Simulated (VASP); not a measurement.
# Ge (I4_1/amd) in VASP: single point with r2SCAN

Aim: the single point of Ge with r2SCAN.

Program: VASP 6.6.1. These are calculated values, not measurements. Logs are shortened: lines on timing, memory, paths and dates and some standing lists are left out, and cuts for length are marked.

## (1) The cell of the first run

The structure is tetragonal, space group I4_1/amd (No. 141). Conventional cell: a = 5.211 Å, b = 5.211 Å, c = 2.845 Å, α = 90.00°, β = 90.00°, γ = 90.00°. Ge (site symmetry -4m2) has 10 Ge at 2.70 to 3.37 Å within 3.6 Å.

## (2) Single point, r2SCAN

The input, POSCAR:

```
Ge
1.0
    0.0000000000      0.0000000000      2.8445520000
    2.6054380000     -2.6054290000      1.4222760000
    2.6054380000      2.6054290000     -1.4222760000
Ge
2
Direct
    0.0000000000      0.0000000000      0.0000000000
    0.7500000000      0.5000000000      0.5000000000
```

The input, INCAR.step1:

```
SYSTEM = Ge
PREC = Accurate
ENCUT = 520
ISMEAR = 0
SIGMA = 0.2674
LREAL = .False.
LASPH = .True.
NELM = 60
NBANDS = 21
GGA = PE
ALGO = Normal
EDIFF = 1E-4
LWAVE = .True.
LCHARG = .False.
```

The input, INCAR.step2:

```
SYSTEM = Ge
PREC = Accurate
ENCUT = 520
EDIFF = 1E-6
ISMEAR = 0
SIGMA = 0.2674
LREAL = .False.
LASPH = .True.
NELM = 60
ALGO = Normal
ISIF = 2
LWAVE = .False.
LCHARG = .True.
METAGGA = R2SCAN
LMIXTAU = .True.
LELF = .True.
LVHAR = .True.
NBANDS = 21
ISTART = 1
```

The input, KPOINTS:

```
Automatic mesh
0
Gamma
  13 13 13
  0 0 0
```

Potentials or basis: VASP PAW PBE potentials, release 64 (Ge_d).

Launch:

```console
$ cat potpaw_PBE.64/Ge_d/POTCAR > POTCAR
$ cp INCAR.step1 INCAR
$ mpirun -np 1 vasp_std > vasp.out
$ cp INCAR.step2 INCAR
$ mpirun -np 1 vasp_std > vasp.out
```

OUTCAR:

```text
SYSTEM = Ge
   PREC = Accurate
   ENCUT = 520
   EDIFF = 1E-6
   ISMEAR = 0
   LREAL = .False.
   LASPH = .True.
   NELM = 60
   ISIF = 2
   METAGGA = R2SCAN
   ISTART = 1

 ion  position               nearest neighbor table
   1  0.000  0.000  0.000-   2 2.70   2 2.70   2 2.70   2 2.70
   2  0.750  0.500  0.500-   1 2.70   1 2.70   1 2.70   1 2.70

  LATTYP: Found a body centered tetragonal cell.
 ALAT       =     5.2108760000
 C/A-ratio  =     0.5458874861

  Lattice vectors:

 A1 = (   2.6054380000,  -2.6054290000,  -1.4222760000)
 A2 = (  -2.6054380000,   2.6054290000,  -1.4222760000)
 A3 = (   2.6054380000,   2.6054290000,   1.4222760000)

Analysis of symmetry for initial positions (statically):
=====================================================================
 Subroutine PRICEL returns:
 Original cell was already a primitive cell.

 Routine SETGRP: Setting up the symmetry group for a
 body centered tetragonal supercell.

 Subroutine GETGRP returns: Found 16 space group operations
 (whereof  8 operations were pure point group operations)
 out of a pool of 16 trial point group operations.

The static configuration has the point symmetry D_2d.
 The point group associated with its full space group is D_4h.

Analysis of symmetry for dynamics (positions and initial velocities):
=====================================================================
 Subroutine PRICEL returns:
 Original cell was already a primitive cell.

 Routine SETGRP: Setting up the symmetry group for a
 body centered tetragonal supercell.

 Subroutine GETGRP returns: Found 16 space group operations
 (whereof  8 operations were pure point group operations)
 out of a pool of 16 trial point group operations.

The dynamic configuration has the point symmetry D_2d.
 The point group associated with its full space group is D_4h.

 Subroutine INISYM returns: Found 16 space group operations
 (whereof  8 operations are pure point group operations),
 and found     1 'primitive' translations

----------------------------------------------------------------------------------------

                                     Primitive cell

  volume of cell :      38.6193

  direct lattice vectors                    reciprocal lattice vectors
     0.000000000  0.000000000  2.844552000     0.000000000  0.191906976  0.351549207
     2.605438000 -2.605429000  1.422276000     0.191906313 -0.191906976  0.000000000
     2.605438000  2.605429000 -1.422276000     0.191906313  0.191906976  0.000000000

  length of vectors
     2.844552000  3.949612192  3.949612192     0.400518579  0.271396979  0.271396979

  position of ions in fractional coordinates (direct lattice)
     0.000000000  0.000000000  0.000000000
     0.750000000  0.500000000  0.500000000

  ion indices of the primitive-cell ions
   primitive index   ion index
                 1           1
                 2           2

----------------------------------------------------------------------------------------

 KPOINTS: Automatic mesh

Automatic generation of k-mesh.
 Grid dimensions read from file:
 generate k-points for:   13   13   13

 Generating k-lattice:

  Cartesian coordinates                     Fractional coordinates (reciprocal lattice)
     0.000000000  0.014762075  0.027042247     0.076923077  0.000000000  0.000000000
     0.014762024 -0.014762075  0.000000000     0.000000000  0.076923077  0.000000000
     0.014762024  0.014762075  0.000000000     0.000000000  0.000000000  0.076923077

  Length of vectors
     0.030809121  0.020876691  0.020876691

  Shift w.r.t. Gamma in fractional coordinates (k-lattice)
     0.000000000  0.000000000  0.000000000

 Subroutine IBZKPT returns following result:
 ===========================================

 Found    196 irreducible k-points:

 Following reciprocal coordinates:
            Coordinates               Weight
  0.000000  0.000000  0.000000      1.000000
  0.076923  0.000000  0.000000      8.000000
  0.153846  0.000000  0.000000      8.000000
  0.230769  0.000000  0.000000      8.000000
  0.307692  0.000000  0.000000      8.000000
  0.384615  0.000000 -0.000000      8.000000
[... 16 lines left out ...]
  0.461538  0.153846 -0.000000     16.000000
 -0.461538  0.153846  0.000000     16.000000
 [... further k-points ...]
   k-points           NKPTS =    196   k-points in BZ     NKDIM =    196   number of bands    NBANDS=     21
   number of dos      NEDOS =    301   number of ions     NIONS =      2
   total plane-waves  NPLWV =  21600
   dimension x,y,z NGX =    24 NGY =   30 NGZ =   30
   dimension x,y,z NGXF=    48 NGYF=   60 NGZF=   60
   ions per type =               2
   NGX,Y,Z   is equivalent  to a cutoff of  14.03, 12.63, 12.63 a.u.
   NGXF,Y,Z  is equivalent  to a cutoff of  28.05, 25.26, 25.26 a.u.
 SYSTEM =  Ge
   PREC   = accura    normal or accurate (medium, high low for compatibility)
   ISTART =      1    job   : 0-new  1-cont  2-samecut
   ICHARG =      0    charge: 1-file 2-atom 10-const
   ISPIN  =      1    spin polarized calculation?
   LNONCOLLINEAR =      F non collinear calculations
   LSORBIT =      F    spin-orbit coupling
   LASPH  =      T    aspherical Exc in radial PAW
   ENCUT  =  520.0 eV  38.22 Ry    6.18 a.u.   5.29  7.34  7.34*2*pi/ulx,y,z
   NELM   =     60;   NELMIN=  2; NELMDL=  0     # of ELM steps
   EDIFF  = 0.1E-05   stopping-criterion for ELM
   LREAL  =      F    real-space projection
   EDIFFG = 0.1E-04   stopping-criterion for IOM
   NSW    =      0    number of steps for IOM
   IBRION =     -1    ionic relax: 0-MD 1-quasi-New 2-CG
   NFREE  =      0    steps in history (QN), initial steepest desc. (CG)
   ISIF   =      2    stress and relaxation
   ISYM   =      2    0-nonsym 1-usesym 2-fastsym
   POTIM  = 0.5000    time-step for ionic-motion
   TEBEG  =    0.0;   TEEND  =   0.0 temperature during run
   PSTRESS=    0.0 pullay stress
   NELECT =      28.0000    total number of electrons
   NUPDOWN=      -1.0000    fix difference up-down
   EMIN   =  10.00;   EMAX   =-10.00  energy-range for DOS
   EFERMI =   0.00;   METHOD = LEGACY
   ISMEAR =     0;   SIGMA  =   0.27  broadening in eV -4-tet -1-fermi 0-gaus
   EFERMI_NEDOS =   21; number of points for ismear=-14 and -15
   IALGO  =     38    algorithm
   IMIX   =      4    mixing-type and parameters
     AMIX     =   0.40;   BMIX     =  1.00
     AMIX_MAG =   1.60;   BMIX_MAG =  1.00
  volume/ion in A,a.u.               =      19.31       130.31
  Fermi-wavevector in a.u.,A,eV,Ry     =   1.470707  2.779234 29.429125  2.162980
  Thomas-Fermi vector in A             =   2.585931
   LORBIT       =      0    0 simple, 1 ext, 2 COOP (PROOUT), +10 PAW based schemes
   METAGGA = R2SCAN    functional components
   LHFCALC =     F    Hartree Fock is set to
   AEXX    =    0.0000 exact exchange contribution
   IVDW    =     0    specifies the selected vdW correction
   LEPSILON=     F    determine dielectric tensor
   LRPA    =     F    only Hartree local field effects (RPA)
 non-spin polarized calculation
 Gauss-broadening in eV      SIGMA  =   0.27
  energy-cutoff  :      520.00
  volume of cell :       38.62
 maximum number of plane-waves:      1061
 NGX is ok and might be reduce to    24

 number of electron      28.0000022 magnetization

 Free energy of the ion-electron system (eV)
  ---------------------------------------------------
  ext. energy  EPLUGINS =         0.00000000
  ---------------------------------------------------
  free energy    TOTEN  =       -27.03136303 eV

  energy without entropy =      -27.00679781  energy(sigma->0) =      -27.01908042

 E-fermi :   6.1870     XC(G=0): -12.1396

 val. band max:        6.1788469864   @ k =   0.2308   0.3846   0.0769
 cond. band min:       6.1949391622   @ k =  -0.1538   0.1538   0.0769
 fundamental gap:      0.0160921757
 Fermi energy:         6.1869677179

 k-point     1 :       0.0000    0.0000    0.0000
  band No.  band energies     occupation
      1     -19.2258      2.00000
      2     -19.1826      2.00000
      3     -19.1523      2.00000
      4     -19.1498      2.00000
      5     -19.0542      2.00000
      6     -19.0541      2.00000
[... 13 lines left out ...]
     20      18.2085      0.00000
     21      19.1369      0.00000

 k-point     2 :       0.0769    0.0000    0.0000
  band No.  band energies     occupation
      1     -19.2237      2.00000
      2     -19.1754      2.00000
      3     -19.1469      2.00000
      4     -19.1434      2.00000
      5     -19.0600      2.00000
      6     -19.0593      2.00000
[... 13 lines left out ...]
     20      18.2007      0.00000
     21      19.2671      0.00000

 k-point     3 :       0.1538    0.0000    0.0000
  band No.  band energies     occupation
      1     -19.2172      2.00000
      2     -19.1564      2.00000
      3     -19.1391      2.00000
      4     -19.1220      2.00000
      5     -19.0724      2.00000
      6     -19.0652      2.00000
[... 13 lines left out ...]
     20      17.0330      0.00000
     21      17.7141      0.00000

 k-point     4 :       0.2308    0.0000    0.0000
  band No.  band energies     occupation
      1     -19.2073      2.00000
      2     -19.1348      2.00000
      3     -19.1287      2.00000
      4     -19.1053      2.00000
      5     -19.0867      2.00000
      6     -19.0618      2.00000
[... 13 lines left out ...]
     20      15.7864      0.00000
     21      17.3870      0.00000

 k-point     5 :       0.3077    0.0000    0.0000
  band No.  band energies     occupation
      1     -19.1970      2.00000
      2     -19.1226      2.00000
      3     -19.1225      2.00000
      4     -19.1097      2.00000
      5     -19.0948      2.00000
      6     -19.0708      2.00000
[... 13 lines left out ...]
     20      14.9542      0.00000
     21      17.9591      0.00000
[... 382 lines left out ...]
     20      15.5069      0.00000
     21      16.2851      0.00000

 k-point    22 :       0.3846    0.1538   -0.0000
  band No.  band energies     occupation
      1     -19.1973      2.00000
      2     -19.1324      2.00000
      3     -19.1145      2.00000
      4     -19.1012      2.00000
      5     -19.0906      2.00000
      6     -19.0864      2.00000
[... 13 lines left out ...]
     20      15.5084      0.00000
     21      16.8277      0.00000

 k-point    23 :       0.4615    0.1538   -0.0000
  band No.  band energies     occupation
      1     -19.1920      2.00000
      2     -19.1391      2.00000
      3     -19.1181      2.00000
      4     -19.1052      2.00000
      5     -19.0929      2.00000
      6     -19.0798      2.00000
[... 13 lines left out ...]
     20      17.0590      0.00000
     21      17.9806      0.00000

 k-point    24 :      -0.4615    0.1538    0.0000
  band No.  band energies     occupation
      1     -19.1856      2.00000
      2     -19.1425      2.00000
      3     -19.1288      2.00000
      4     -19.0989      2.00000
      5     -19.0937      2.00000
      6     -19.0718      2.00000
[... 13 lines left out ...]
     20      18.0786      0.00000
     21      18.2333      0.00000

 [... further k-points ...]

------------------------ aborting loop because EDIFF is reached ----------------------------------------

  FORCE on cell =-STRESS in cart. coord.  units (eV):
  Direction    XX          YY          ZZ          XY          YZ          ZX
  --------------------------------------------------------------------------------------
  -------------------------------------------------------------------------------------
  Total       -0.7304829     -0.7304779     -0.3946535      0.0000000      0.0000000      0.0000000
  in kB      -30.3051738    -30.3049644    -16.3727911      0.0000000      0.0000000      0.0000000
  external PRESSURE =     -25.6609764 kB  Pullay stress =       0.0000000 kB

 VOLUME and BASIS-vectors are now :
 -----------------------------------------------------------------------------
  energy-cutoff  :      520.00
  volume of cell :       38.62
      direct lattice vectors                 reciprocal lattice vectors
     0.000000000  0.000000000  2.844552000     0.000000000  0.191906976  0.351549207
     2.605438000 -2.605429000  1.422276000     0.191906313 -0.191906976  0.000000000
     2.605438000  2.605429000 -1.422276000     0.191906313  0.191906976  0.000000000

 POSITION                                       TOTAL-FORCE (eV/Angst)
 -----------------------------------------------------------------------------------
      0.00000      0.00000      0.00000        -0.000000     -0.000000      0.000000
      2.60544      0.00000      2.13341         0.000000      0.000000     -0.000000
 -----------------------------------------------------------------------------------
    total drift:                               -0.000000      0.000000      0.000000

  FREE ENERGIE OF THE ION-ELECTRON SYSTEM (eV)
  ---------------------------------------------------
  free  energy   TOTEN  =       -27.0313630341 eV

  energy  without entropy=      -27.0067978087  energy(sigma->0) =      -27.01908042
```

Run time: 4.7 min. Hardware: 1 thread of Intel Xeon Platinum 8488C (Sapphire Rapids), shared host; peak memory 0.25 GiB.

Results:

```yaml
Free_energy: -27.0314 eV
Pressure: -2.6 GPa
Band_gap_on_the_k_mesh: zero (bands 14 and 15 overlap by 5.15 eV)
```

Levels at points of the mesh, in eV from the Fermi level:
| k point | band 11 | band 12 | band 13 | band 14 | band 15 | band 16 | band 17 | band 18 |
| --- | --- | --- | --- | --- | --- | --- | --- | --- |
| (0.00, 0.00, 0.00) | -13.53 | -4.16 | -2.35 | -2.35 | 3.91 | 7.77 | 7.77 | 8.18 |

Caveat: so wide a smearing shifts energies and pressures; the PAW data sets were made with another functional, which shifts forces and pressure a little.
